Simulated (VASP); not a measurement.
# KBr (P6_3/mmc) in VASP: a series of runs

The runs below take KBr through relaxation of cell and atoms, single point, with PBEsol.

Program: VASP 6.6.1. These are calculated values, not measurements. Logs are shortened: lines on timing, memory, paths and dates and some standing lists are left out, and cuts for length are marked.

## Step 1: The cell of the first run

Symmetry: P6_3/mmc, No. 194, hexagonal system. The conventional cell has a = 4.631 Å, b = 4.631 Å, c = 7.562 Å, α = 90.00°, β = 90.00°, γ = 120.00°. K (site symmetry -6m2) has 6 Br at 3.27 Å within 4.3 Å. Br (site symmetry -3m) has 6 K at 3.27 Å and 2 Br at 3.78 Å within 4.3 Å.

## Step 2: Relaxation of cell and atoms, PBEsol

INCAR

```
PREC = Accurate ; ENCUT = 600
EDIFF = 1E-6 ; ISMEAR = 0
SIGMA = 0.02 ; LREAL = False
LASPH = True ; NELM = 60
ALGO = Normal ; ISIF = 3
LWAVE = False ; LCHARG = False
GGA = PS ; IBRION = 2
NSW = 65 ; EDIFFG = -0.01
```

KPOINTS

```
regular mesh
0
Gamma
  6 6 3
```

POSCAR

```
KBr
1.0
    4.6310012817      0.0000000000      0.0000000000
   -2.3155006408      4.0105647549      0.0000000000
    0.0000000000      0.0000000000      7.5623572180
K Br
2 2
Direct
    0.0000000000      0.0000000000      0.0000000000
    0.3333333333      0.6666666667      0.5000000000
    0.6666666667      0.3333333333      0.2500000000
    0.6666666667      0.3333333333      0.7500000000
```

Potentials or basis: VASP PAW PBE potentials, release 64 (K_sv, Br).

Run with:

```sh
> cat potpaw_PBE.64/K_sv/POTCAR potpaw_PBE.64/Br/POTCAR > POTCAR
> mpirun -np 1 vasp_std > vasp.out
```

OUTCAR:

```text
PREC = Accurate
   ENCUT = 600
   EDIFF = 1E-6
   ISMEAR = 0
   LREAL = False
   LASPH = True
   NELM = 60
   ISIF = 3
   GGA = PS
   IBRION = 2
   NSW = 65
   EDIFFG = -0.01

 ion  position               nearest neighbor table
   1  0.000  0.000  0.000-   3 3.27   4 3.27   3 3.27   4 3.27   3 3.27   4 3.27
   2  0.333  0.667  0.500-   3 3.27   4 3.27   3 3.27   4 3.27   3 3.27   4 3.27
   3  0.667  0.333  0.250-   1 3.27   2 3.27   2 3.27   1 3.27   1 3.27   2 3.27
   4  0.667  0.333  0.750-   1 3.27   2 3.27   2 3.27   1 3.27   1 3.27   2 3.27

  LATTYP: Found a hexagonal cell.
 ALAT       =     4.6310012817
 C/A-ratio  =     1.6329853433

  Lattice vectors:

 A1 = (   4.6310012817,   0.0000000000,   0.0000000000)
 A2 = (  -2.3155006408,   4.0105647549,   0.0000000000)
 A3 = (   0.0000000000,   0.0000000000,   7.5623572180)

Analysis of symmetry for initial positions (statically):
=====================================================================
 Subroutine PRICEL returns:
 Original cell was already a primitive cell.

 Routine SETGRP: Setting up the symmetry group for a
 hexagonal supercell.

 Subroutine GETGRP returns: Found 24 space group operations
 (whereof 12 operations were pure point group operations)
 out of a pool of 24 trial point group operations.

The static configuration has the point symmetry D_3h.
 The point group associated with its full space group is D_6h.

Analysis of symmetry for dynamics (positions and initial velocities):
=====================================================================
 Subroutine PRICEL returns:
 Original cell was already a primitive cell.

 Routine SETGRP: Setting up the symmetry group for a
 hexagonal supercell.

 Subroutine GETGRP returns: Found 24 space group operations
 (whereof 12 operations were pure point group operations)
 out of a pool of 24 trial point group operations.

The dynamic configuration has the point symmetry D_3h.
 The point group associated with its full space group is D_6h.

 Subroutine INISYM returns: Found 24 space group operations
 (whereof 12 operations are pure point group operations),
 and found     1 'primitive' translations

----------------------------------------------------------------------------------------

                                     Primitive cell

  volume of cell :     140.4551

[... 70 lines left out ...]
   NGXF,Y,Z  is equivalent  to a cutoff of  28.72, 28.72, 26.38 a.u.
 SYSTEM =  unknown system
   PREC   = accura    normal or accurate (medium, high low for compatibility)
   ISTART =      0    job   : 0-new  1-cont  2-samecut
   ICHARG =      2    charge: 1-file 2-atom 10-const
   ISPIN  =      1    spin polarized calculation?
   LNONCOLLINEAR =      F non collinear calculations
   LSORBIT =      F    spin-orbit coupling
   LASPH  =      T    aspherical Exc in radial PAW
   ENCUT  =  600.0 eV  44.10 Ry    6.64 a.u.   9.25  9.25 15.10*2*pi/ulx,y,z
   NELM   =     60;   NELMIN=  2; NELMDL= -5     # of ELM steps
   EDIFF  = 0.1E-05   stopping-criterion for ELM
   LREAL  =      F    real-space projection
   EDIFFG = -.1E-01   stopping-criterion for IOM
   NSW    =     65    number of steps for IOM
   IBRION =      2    ionic relax: 0-MD 1-quasi-New 2-CG
   NFREE  =      1    steps in history (QN), initial steepest desc. (CG)
   ISIF   =      3    stress and relaxation
   ISYM   =      2    0-nonsym 1-usesym 2-fastsym
   POTIM  = 0.5000    time-step for ionic-motion
   TEBEG  =    0.0;   TEEND  =   0.0 temperature during run
   PSTRESS=    0.0 pullay stress
   NELECT =      32.0000    total number of electrons
   NUPDOWN=      -1.0000    fix difference up-down
   EMIN   =  10.00;   EMAX   =-10.00  energy-range for DOS
   EFERMI =   0.00;   METHOD = LEGACY
   ISMEAR =     0;   SIGMA  =   0.02  broadening in eV -4-tet -1-fermi 0-gaus
   EFERMI_NEDOS =   21; number of points for ismear=-14 and -15
   IALGO  =     38    algorithm
   IMIX   =      4    mixing-type and parameters
     AMIX     =   0.40;   BMIX     =  1.00
     AMIX_MAG =   1.60;   BMIX_MAG =  1.00
  volume/ion in A,a.u.               =      35.11       236.96
  Fermi-wavevector in a.u.,A,eV,Ry     =   0.999875  1.889489 13.602419  0.999750
  Thomas-Fermi vector in A             =   2.132194
   LORBIT       =      0    0 simple, 1 ext, 2 COOP (PROOUT), +10 PAW based schemes
   GGA     = PS    functional components
   LHFCALC =     F    Hartree Fock is set to
   AEXX    =    0.0000 exact exchange contribution
   IVDW    =     0    specifies the selected vdW correction
   LEPSILON=     F    determine dielectric tensor
   LRPA    =     F    only Hartree local field effects (RPA)
 conjugate gradient relaxation of ions
 non-spin polarized calculation
 Gauss-broadening in eV      SIGMA  =   0.02
  energy-cutoff  :      600.00
  volume of cell :      140.46
 maximum number of plane-waves:      4728
 NGX is ok and might be reduce to    40

--------------------------------------- Ionic step        1  -------------------------------------------

 number of electron      31.9999999 magnetization

 Free energy of the ion-electron system (eV)
  ---------------------------------------------------
  ext. energy  EPLUGINS =         0.00000000
  ---------------------------------------------------
  free energy    TOTEN  =       -12.75171939 eV

  energy without entropy =      -12.75171939  energy(sigma->0) =      -12.75171939

------------------------ aborting loop because EDIFF is reached ----------------------------------------

  FORCE on cell =-STRESS in cart. coord.  units (eV):
  Direction    XX          YY          ZZ          XY          YZ          ZX
  --------------------------------------------------------------------------------------
  -------------------------------------------------------------------------------------
  Total       -0.2611815     -0.2611815      1.5258360     -0.0000000      0.0000000      0.0000000
  in kB       -2.9793078     -2.9793078     17.4052726     -0.0000000      0.0000000      0.0000000
  external PRESSURE =       3.8155523 kB  Pullay stress =       0.0000000 kB
[... 177 lines left out ...]
--------------------------------------- Ionic step        6  -------------------------------------------

 number of electron      31.9999996 magnetization

 Free energy of the ion-electron system (eV)
  ---------------------------------------------------
  ext. energy  EPLUGINS =         0.00000000
  ---------------------------------------------------
  free energy    TOTEN  =       -12.80544437 eV

  energy without entropy =      -12.80544437  energy(sigma->0) =      -12.80544437

 E-fermi :  -1.3226     XC(G=0):  -7.5675

 val. band max:       -1.4641901074   @ k =   0.0000   0.0000   0.0000
 cond. band min:       2.5238350323   @ k =   0.0000   0.0000   0.0000
 fundamental gap:      3.9880251397
 Fermi energy:        -1.3225947403

 k-point     1 :       0.0000    0.0000    0.0000
  band No.  band energies     occupation
      1     -29.3819      2.00000
      2     -29.3775      2.00000
      3     -14.1987      2.00000
      4     -14.0382      2.00000
      5     -12.9303      2.00000
      6     -12.9303      2.00000
[... 342 lines left out ...]
  FREE ENERGIE OF THE ION-ELECTRON SYSTEM (eV)
  ---------------------------------------------------
  free  energy   TOTEN  =       -12.8054443692 eV

  energy  without entropy=      -12.8054443692  energy(sigma->0) =      -12.80544437

 reached required accuracy - stopping structural energy minimisation
```

Wall time 2.5 min (1 thread of AMD EPYC 9R45 (Zen 5), shared host); peak memory 0.29 GiB.

Results:

```
Free energy                           : -12.8054 eV
Relaxed volume                        : 35.46 Å³/atom
Relaxed cell                          : a = 4.512 Å, b = 4.512 Å, c = 8.045 Å, α = 90.00°, β = 90.00°, γ = 120.00°
Space group after relaxing (to 0.1 Å) : P6_3/mmc (No. 194)
Energy gained by relaxing             : 13.4 meV/atom
Ionic steps                           : 6
Pressure after relaxing               : 0.0 GPa
Band gap on the k mesh                : 3.99 eV
```

Step by step:
```tsv
step	energy change (eV)	largest force (eV/Å)	pressure (GPa)	volume (Å³)
1	0.0000	0.0000	0.38	140.46
2	-0.0247	0.0000	0.11	142.14
3	-0.0466	0.0000	-0.42	146.28
4	-0.0468	0.0000	-0.37	145.89
5	-0.0520	0.0000	-0.19	143.74
6	-0.0537	0.0000	-0.02	141.83
```

Final structure:
```
K Br
1.0
     4.51171    0.00000    0.00000
    -2.25586    3.90726    0.00000
     0.00000    0.00000    8.04532
K Br
2 2
Cartesian
  0.0000 0.0000 0.0000
  0.0000 2.6048 4.0227
  2.2559 1.3024 2.0113
  2.2559 1.3024 6.0340
```

Levels at points of the mesh, in eV from the valence-band top:
| k point | band 12 | band 13 | band 14 | band 15 | band 16 | band 17 | band 18 | band 19 | band 20 |
| --- | --- | --- | --- | --- | --- | --- | --- | --- | --- |
| (0.00, 0.00, 0.00) | -0.37 | -0.37 | -0.23 | -0.23 | 0.00 | 3.99 | 6.53 | 6.57 | 7.15 |
| (0.50, 0.00, 0.00) | -1.22 | -1.00 | -0.51 | -0.47 | -0.04 | 5.33 | 6.74 | 7.01 | 7.31 |

Caveat: the PAW data sets were made with another functional, which shifts forces and pressure a little.

(Continued in part 2 of 2.)
